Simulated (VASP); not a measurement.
# MoPd (P-6m2) in VASP: single point with LDA

Aim: the single point of MoPd with LDA.

Everything below comes from runs of VASP 6.6.1. Logs are shortened: lines on timing, memory, paths and dates and some standing lists are left out, and cuts for length are marked.

## Step 1: The cell of the first run

Symmetry: P-6m2, No. 187, hexagonal system. The conventional cell has a = 2.794 Å, b = 2.794 Å, c = 4.566 Å, α = 90.00°, β = 90.00°, γ = 120.00°. Mo (site symmetry -6m2) has 6 Mo at 2.79 Å and 6 Pd at 2.80 Å within 3.7 Å. Pd (site symmetry -6m2) has 6 Pd at 2.79 Å and 6 Mo at 2.80 Å within 3.7 Å.

## Step 2: Single point, LDA

INCAR reads:

```
PREC = Accurate
ENCUT = 500
EDIFF = 1E-6
ISMEAR = 0
SIGMA = 0.05
LREAL = F
LASPH = T
NELM = 120
ALGO = Normal
ISIF = 2
LWAVE = F
LCHARG = F
NBANDS = 19
GGA_COMPAT = F
```

KPOINTS reads:

```
regular mesh
0
Gamma
  18 18 10
```

POSCAR reads:

```
MoPd
1.0
    2.7938960800      0.0000000000      0.0000000000
   -1.3969480400      2.4195849800      0.0000000000
    0.0000000000      0.0000000000      4.5663710000
Mo Pd
1 1
Direct
    0.6666666700      0.3333333300      0.5000000000
    0.3333333300      0.6666666700      0.0000000000
```

Potentials or basis: VASP PAW LDA potentials, release 64 (Mo_sv, Pd).

Command:

```console
cat potpaw_LDA.64/Mo_sv/POTCAR potpaw_LDA.64/Pd/POTCAR > POTCAR
mpirun -np 1 vasp_std > vasp.out
```

OUTCAR:

```text
PREC = Accurate
   ENCUT = 500
   EDIFF = 1E-6
   ISMEAR = 0
   LREAL = F
   LASPH = T
   NELM = 120
   ISIF = 2

 ion  position               nearest neighbor table
   1  0.667  0.333  0.500-   2 2.80   2 2.80   2 2.80   2 2.80   2 2.80   2 2.80
   2  0.333  0.667  0.000-   1 2.80   1 2.80   1 2.80   1 2.80   1 2.80   1 2.80

  LATTYP: Found a hexagonal cell.
 ALAT       =     2.7938960800
 C/A-ratio  =     1.6344097523

  Lattice vectors:

 A1 = (   2.7938960800,   0.0000000000,   0.0000000000)
 A2 = (  -1.3969480400,   2.4195849800,   0.0000000000)
 A3 = (   0.0000000000,   0.0000000000,   4.5663710000)

Analysis of symmetry for initial positions (statically):
=====================================================================
 Subroutine PRICEL returns:
 Original cell was already a primitive cell.

 Routine SETGRP: Setting up the symmetry group for a
 hexagonal supercell.

 Subroutine GETGRP returns: Found 12 space group operations
 (whereof 12 operations were pure point group operations)
 out of a pool of 24 trial point group operations.

The static configuration has the point symmetry D_3h.

Analysis of symmetry for dynamics (positions and initial velocities):
=====================================================================
 Subroutine PRICEL returns:
 Original cell was already a primitive cell.

 Routine SETGRP: Setting up the symmetry group for a
 hexagonal supercell.

 Subroutine GETGRP returns: Found 12 space group operations
 (whereof 12 operations were pure point group operations)
 out of a pool of 24 trial point group operations.

The dynamic configuration has the point symmetry D_3h.

 Subroutine INISYM returns: Found 12 space group operations
 (whereof 12 operations are pure point group operations),
 and found     1 'primitive' translations

----------------------------------------------------------------------------------------

                                     Primitive cell

  volume of cell :      30.8690

  direct lattice vectors                    reciprocal lattice vectors
     2.793896080  0.000000000  0.000000000     0.357923119  0.206647009  0.000000000
    -1.396948040  2.419584980  0.000000000     0.000000000  0.413294019  0.000000000
     0.000000000  0.000000000  4.566371000     0.000000000  0.000000000  0.218992281

  length of vectors
     2.793896080  2.793896079  4.566371000     0.413294019  0.413294019  0.218992281

  position of ions in fractional coordinates (direct lattice)
     0.666666670  0.333333330  0.500000000
     0.333333330  0.666666670  0.000000000

  ion indices of the primitive-cell ions
   primitive index   ion index
                 1           1
                 2           2

----------------------------------------------------------------------------------------

 KPOINTS: regular mesh

Automatic generation of k-mesh.
 Grid dimensions read from file:
 generate k-points for:   18   18   10

 Generating k-lattice:

  Cartesian coordinates                     Fractional coordinates (reciprocal lattice)
     0.019884618  0.011480389  0.000000000     0.055555556  0.000000000  0.000000000
     0.000000000  0.022960779  0.000000000     0.000000000  0.055555556  0.000000000
     0.000000000  0.000000000  0.021899228     0.000000000  0.000000000  0.100000000

  Length of vectors
     0.022960779  0.022960779  0.021899228

  Shift w.r.t. Gamma in fractional coordinates (k-lattice)
     0.000000000  0.000000000  0.000000000

 Subroutine IBZKPT returns following result:
 ===========================================

 Found    222 irreducible k-points:

 Following reciprocal coordinates:
            Coordinates               Weight
  0.000000  0.000000  0.000000      1.000000
  0.055556  0.000000  0.000000      6.000000
  0.111111  0.000000  0.000000      6.000000
  0.166667 -0.000000  0.000000      6.000000
  0.222222 -0.000000  0.000000      6.000000
  0.277778 -0.000000  0.000000      6.000000
[... 16 lines left out ...]
  0.333333  0.111111  0.000000     12.000000
  0.388889  0.111111  0.000000     12.000000
 [... further k-points ...]
   k-points           NKPTS =    222   k-points in BZ     NKDIM =    222   number of bands    NBANDS=     19
   number of dos      NEDOS =    301   number of ions     NIONS =      2
   total plane-waves  NPLWV =  14400
   dimension x,y,z NGX =    20 NGY =   20 NGZ =   36
   dimension x,y,z NGXF=    40 NGYF=   40 NGZF=   72
   ions per type =               1   1
   NGX,Y,Z   is equivalent  to a cutoff of  11.90, 11.90, 13.11 a.u.
   NGXF,Y,Z  is equivalent  to a cutoff of  23.80, 23.80, 26.21 a.u.
 SYSTEM =  unknown system
   PREC   = accura    normal or accurate (medium, high low for compatibility)
   ISTART =      0    job   : 0-new  1-cont  2-samecut
   ICHARG =      2    charge: 1-file 2-atom 10-const
   ISPIN  =      1    spin polarized calculation?
   LNONCOLLINEAR =      F non collinear calculations
   LSORBIT =      F    spin-orbit coupling
   LASPH  =      T    aspherical Exc in radial PAW
   ENCUT  =  500.0 eV  36.75 Ry    6.06 a.u.   5.09  5.09  8.33*2*pi/ulx,y,z
   NELM   =    120;   NELMIN=  2; NELMDL= -5     # of ELM steps
   EDIFF  = 0.1E-05   stopping-criterion for ELM
   LREAL  =      F    real-space projection
   EDIFFG = 0.1E-04   stopping-criterion for IOM
   NSW    =      0    number of steps for IOM
   IBRION =     -1    ionic relax: 0-MD 1-quasi-New 2-CG
   NFREE  =      0    steps in history (QN), initial steepest desc. (CG)
   ISIF   =      2    stress and relaxation
   ISYM   =      2    0-nonsym 1-usesym 2-fastsym
   POTIM  = 0.5000    time-step for ionic-motion
   TEBEG  =    0.0;   TEEND  =   0.0 temperature during run
   PSTRESS=    0.0 pullay stress
   NELECT =      24.0000    total number of electrons
   NUPDOWN=      -1.0000    fix difference up-down
   EMIN   =  10.00;   EMAX   =-10.00  energy-range for DOS
   EFERMI =   0.00;   METHOD = LEGACY
   ISMEAR =     0;   SIGMA  =   0.05  broadening in eV -4-tet -1-fermi 0-gaus
   EFERMI_NEDOS =   21; number of points for ismear=-14 and -15
   IALGO  =     38    algorithm
   IMIX   =      4    mixing-type and parameters
     AMIX     =   0.40;   BMIX     =  1.00
     AMIX_MAG =   1.60;   BMIX_MAG =  1.00
  volume/ion in A,a.u.               =      15.43       104.16
  Fermi-wavevector in a.u.,A,eV,Ry     =   1.505351  2.844701 30.831917  2.266082
  Thomas-Fermi vector in A             =   2.616211
   LORBIT       =      0    0 simple, 1 ext, 2 COOP (PROOUT), +10 PAW based schemes
   GGA     = CA    functional components
   LHFCALC =     F    Hartree Fock is set to
   AEXX    =    0.0000 exact exchange contribution
   IVDW    =     0    specifies the selected vdW correction
   LEPSILON=     F    determine dielectric tensor
   LRPA    =     F    only Hartree local field effects (RPA)
 non-spin polarized calculation
 Gauss-broadening in eV      SIGMA  =   0.05
  energy-cutoff  :      500.00
  volume of cell :       30.87
 maximum number of plane-waves:       801
   NGX = 11   NGY = 11   NGZ = 17

 number of electron      24.0000002 magnetization

 Free energy of the ion-electron system (eV)
  ---------------------------------------------------
  ext. energy  EPLUGINS =         0.00000000
  ---------------------------------------------------
  free energy    TOTEN  =       -18.53961411 eV

  energy without entropy =      -18.53775875  energy(sigma->0) =      -18.53868643

 E-fermi :  11.1004     XC(G=0): -13.4753

 val. band max:       11.0958017979   @ k =   0.2778  -0.0000   0.0000
 cond. band min:      11.1033046148   @ k =   0.3333   0.1667   0.4000
 fundamental gap:      0.0075028169
 Fermi energy:        11.1003972278

 k-point     1 :       0.0000    0.0000    0.0000
  band No.  band energies     occupation
      1     -49.6469      2.00000
      2     -24.0068      2.00000
      3     -23.2294      2.00000
      4     -23.2294      2.00000
      5       3.6191      2.00000
      6       5.4695      2.00000
[... 11 lines left out ...]
     18      25.1085      0.00000
     19      27.4229      0.00000

 k-point     2 :       0.0556    0.0000    0.0000
  band No.  band energies     occupation
      1     -49.6417      2.00000
      2     -24.0019      2.00000
      3     -23.2650      2.00000
      4     -23.2375      2.00000
      5       3.7232      2.00000
      6       5.5449      2.00000
[... 11 lines left out ...]
     18      25.3336      0.00000
     19      27.5618      0.00000

 k-point     3 :       0.1111    0.0000    0.0000
  band No.  band energies     occupation
      1     -49.6267      2.00000
      2     -23.9878      2.00000
      3     -23.3666      2.00000
      4     -23.2606      2.00000
      5       4.0252      2.00000
      6       5.7499      2.00000
[... 11 lines left out ...]
     18      25.9032      0.00000
     19      27.9245      0.00000

 k-point     4 :       0.1667   -0.0000    0.0000
  band No.  band energies     occupation
      1     -49.6037      2.00000
      2     -23.9661      2.00000
      3     -23.5202      2.00000
      4     -23.2957      2.00000
      5       4.4906      2.00000
      6       6.0144      2.00000
[... 11 lines left out ...]
     18      26.0526      0.00000
     19      28.0787      0.00000

 k-point     5 :       0.2222   -0.0000    0.0000
  band No.  band energies     occupation
      1     -49.5753      2.00000
      2     -23.9393      2.00000
      3     -23.7052      2.00000
      4     -23.3386      2.00000
      5       5.0470      2.00000
      6       6.2033      2.00000
[... 11 lines left out ...]
     18      24.6866      0.00000
     19      27.3013      0.00000
[... 334 lines left out ...]
      2     -23.9176      2.00000
      3     -23.9019      2.00000
      4     -23.4398      2.00000
      5       5.8337      2.00000
      6       6.4328      2.00000
[... 11 lines left out ...]
     18      22.9078      0.00000
     19      24.6940      0.00000

 k-point    22 :       0.2778    0.1111    0.0000
  band No.  band energies     occupation
      1     -49.5086      2.00000
      2     -24.0713      2.00000
      3     -23.8764      2.00000
      4     -23.4941      2.00000
      5       6.0550      2.00000
      6       6.4264      2.00000
[... 11 lines left out ...]
     18      21.2091      0.00000
     19      23.7230      0.00000

 k-point    23 :       0.3333    0.1111    0.0000
  band No.  band energies     occupation
      1     -49.4864      2.00000
      2     -24.1949      2.00000
      3     -23.8556      2.00000
      4     -23.5380      2.00000
      5       5.9640      2.00000
      6       6.2753      2.00000
[... 11 lines left out ...]
     18      20.6643      0.00000
     19      22.8428      0.00000

 k-point    24 :       0.3889    0.1111    0.0000
  band No.  band energies     occupation
      1     -49.4719      2.00000
      2     -24.2749      2.00000
      3     -23.8419      2.00000
      4     -23.5666      2.00000
      5       5.8630      2.00000
      6       6.0931      2.00000
[... 11 lines left out ...]
     18      21.3929      0.00000
     19      22.1959      0.00000

 [... further k-points ...]

------------------------ aborting loop because EDIFF is reached ----------------------------------------

  FORCE on cell =-STRESS in cart. coord.  units (eV):
  Direction    XX          YY          ZZ          XY          YZ          ZX
  --------------------------------------------------------------------------------------
  -------------------------------------------------------------------------------------
  Total       -2.9802612     -2.9802612     -2.6037415      0.0000000     -0.0000000      0.0000000
  in kB     -154.6829987   -154.6829986   -135.1406893      0.0000000     -0.0000000      0.0000000
  external PRESSURE =    -148.1688956 kB  Pullay stress =       0.0000000 kB

 VOLUME and BASIS-vectors are now :
 -----------------------------------------------------------------------------
  energy-cutoff  :      500.00
  volume of cell :       30.87
      direct lattice vectors                 reciprocal lattice vectors
     2.793896080  0.000000000  0.000000000     0.357923119  0.206647009  0.000000000
    -1.396948040  2.419584980  0.000000000     0.000000000  0.413294019  0.000000000
     0.000000000  0.000000000  4.566371000     0.000000000  0.000000000  0.218992281

 POSITION                                       TOTAL-FORCE (eV/Angst)
 -----------------------------------------------------------------------------------
      1.39695      0.80653      2.28319         0.000000      0.000000      0.000000
     -0.00000      1.61306      0.00000        -0.000000      0.000000      0.000000
 -----------------------------------------------------------------------------------
    total drift:                               -0.000020      0.000012     -0.000000

  FREE ENERGIE OF THE ION-ELECTRON SYSTEM (eV)
  ---------------------------------------------------
  free  energy   TOTEN  =       -18.5396141076 eV

  energy  without entropy=      -18.5377587457  energy(sigma->0) =      -18.53868643
```

Run time: 51 s. Hardware: 1 thread of Intel Xeon (Emerald Rapids), shared host; peak memory 0.23 GiB.

What came out:

* Free energy: -18.5396 eV
* Pressure: -14.8 GPa
* Band gap on the k mesh: zero (bands 12 and 13 overlap by 2.02 eV)

Stress tensor (GPa, compression positive):
```
-15.47   0.00   0.00
  0.00 -15.47   0.00
  0.00   0.00 -13.51
```

Caveat: the cell stands under tension.
